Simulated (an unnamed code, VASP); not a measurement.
**HfH5: VASP beside the unnamed code**

INCAR

```
SYSTEM = HfH5
PREC = Accurate
ENCUT = 600
EDIFF = 1E-7
ISMEAR = 0
SIGMA = 0.1
LREAL = .FALSE.
LASPH = .TRUE.
NELM = 100
ALGO = Normal
ISIF = 3
LWAVE = .FALSE.
LCHARG = .FALSE.
GGA = PE
IBRION = 2
NSW = 90
EDIFFG = -0.04
```

File KPOINTS:

```
regular mesh
0
G
  6 6 4
  0 0 0
```

Contents of POSCAR:

```
HfH5
1.0
    3.9004247500      0.0000000000      0.0000000000
   -1.9502123700      3.3778669200      0.0000000000
    0.0000000000      0.0000000000      5.1890346100
Hf H
1 5
Direct
    0.0000000000      0.0000000000      0.5000000000
    0.5000000000      0.0000000000      0.0000000000
    0.0000000000      0.5000000000      0.0000000000
    0.5000000000      0.5000000000      0.0000000000
    0.3333333300      0.6666666700      0.0000000000
    0.6666666700      0.3333333300      0.0000000000
```

Input for the unnamed code:

```yaml
crystal:
  lattice:
    - [3.90042475, 0.0, 0.0]
    - [-1.95021237, 3.37786692, 0.0]
    - [0.0, 0.0, 5.18903461]
  atoms:
    - { symbol: Hf, position: [0.0, 0.0, 0.5] }
    - { symbol: H, position: [0.5, 0.0, 0.0] }
    - { symbol: H, position: [0.0, 0.5, 0.0] }
    - { symbol: H, position: [0.5, 0.5, 0.0] }
    - { symbol: H, position: [0.33333333, 0.66666667, 0.0] }
    - { symbol: H, position: [0.66666667, 0.33333333, 0.0] }
basis:
  ecutwfc: 420
kpoints:
  mp_grid: { grid: [6, 6, 4] }
hamiltonian:
  xc: pbe
scf:
  occupations: { method: gaussian, width: 0.1 }
  lower_state_search: "off"
output:
  forces: true
  stress: true
  eigenvalues: true
relax:
  adjacent_minimum: "off"
  f_tol: 0.04
  max_steps: 70
  cell: { stress_tol: 0.4 }
```

Alike in both runs: task relaxation of cell and atoms; functional PBE; k mesh 6 × 6 × 4; occupations gaussian, width 0.1 eV; no spin polarisation.

|  | VASP | unnamed code |
| --- | --- | --- |
| version | VASP 6.6.1 | unnamed code |
| potentials or method | VASP PAW PBE potentials, release 64 (Hf_pv, H) | scalar-relativistic, plane waves, PAW |
| plane-wave cutoff (eV) | 600 | 420 |
| valence electrons in the cell | 15 | 31 |

The unnamed code gave:

* gap on the k mesh at the Fermi level, each at its own relaxed structure (eV): none
* relaxed volume (Å³/atom): 6.40
* relaxed length of the cell vector where the two differ most in proportion (Å): 3.837

Task: What did VASP give for the same quantities?

Result: gap on the k mesh at the Fermi level, each at its own relaxed structure (eV): none; relaxed volume (Å³/atom): 6.34; relaxed length of the cell vector where the two differ most in proportion (Å): 3.819.

A gap of «none» marks a metal or a gap that the smearing closes. VASP's potentials hold 15 valence electrons a cell and the unnamed code's 31, so a difference there can come from the potentials and not from the codes.

Spin-orbit coupling is off throughout. Noted on VASP's run: the volume moved by over 15 %.

Run times:

- unnamed code: 58 s of wall time on 1 thread of an Intel Xeon at 2.5 GHz (Skylake/Cascade Lake), started by `dft run input.yaml --threads 1 --pin off --max-ram 2560MiB --backend cpu --events-out ev --progress --plain --runs-dir out`.

Each time is that of a single run on a shared host, so it is rough. The unnamed code's time covers its whole relaxation, of 13 steps. The unnamed code was a development build.
